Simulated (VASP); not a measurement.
Write the native input for VASP 6.6.1 that does the following.

| Quantity | Value |
| --- | --- |
| Task | single point |
| Functional | PBE |
| Dispersion | D3(BJ) |
| Potentials or basis | VASP PAW PBE potentials, release 64 (Zr_sv, S) |
| Cutoff | 400 eV |
| k mesh | 9 × 9 × 1 |
| Occupations | gaussian, width 0.02 eV |
| Spin | no spin polarisation |
| Dipole correction | yes |
| Further INCAR settings | ALGO = Normal; EDIFF = 1e-06; NBANDS = 19; NELMDL = -8 |

The structure of ZrS2 lies in POSCAR:

```
ZrS2
1.0
    3.4670000000      0.0000000000      0.0000000000
   -1.7335000000      3.0025100749      0.0000000000
    0.0000000000      0.0000000000     32.0000000000
Zr S
1 2
Direct
    0.0000000000      0.0000000000      0.5000000000
    0.3333333333      0.6666666667      0.5436093750
    0.6666666667      0.3333333333      0.4563906250
```

The input as run:

INCAR

```
SYSTEM = ZrS2
PREC = Accurate
ENCUT = 400
EDIFF = 1E-6
ISMEAR = 0
SIGMA = 0.02
LREAL = .FALSE.
LASPH = .TRUE.
NELM = 120
ALGO = Normal
ISIF = 2
LWAVE = .FALSE.
LCHARG = .TRUE.
LDIPOL = .TRUE.
IDIPOL = 3
DIPOL = 0.5 0.5 0.500
GGA = PE
IVDW = 12
LELF = .TRUE.
LVHAR = .TRUE.
LVACPOTAV = .TRUE.
NBANDS = 19
GGA_COMPAT = .FALSE.
NELMDL = -8
```

KPOINTS

```
Automatic mesh
0
G
  9 9 1
  0 0 0
```

Potentials or basis: VASP PAW PBE potentials, release 64 (Zr_sv, S).

Command:

```bash
$ cat potpaw_PBE.64/Zr_sv/POTCAR potpaw_PBE.64/S/POTCAR > POTCAR
$ mpirun -np 1 vasp_std > vasp.out
```

Results of the run:

* Largest force: 2.098 eV/Å
* Band gap on the k mesh: 0.93 eV (least direct gap 1.62 eV)
* Dispersion energy per atom: -0.278 eV

It took 75 s on 1 thread of Intel Xeon 8481C (shared host), peak memory 0.35 GiB.
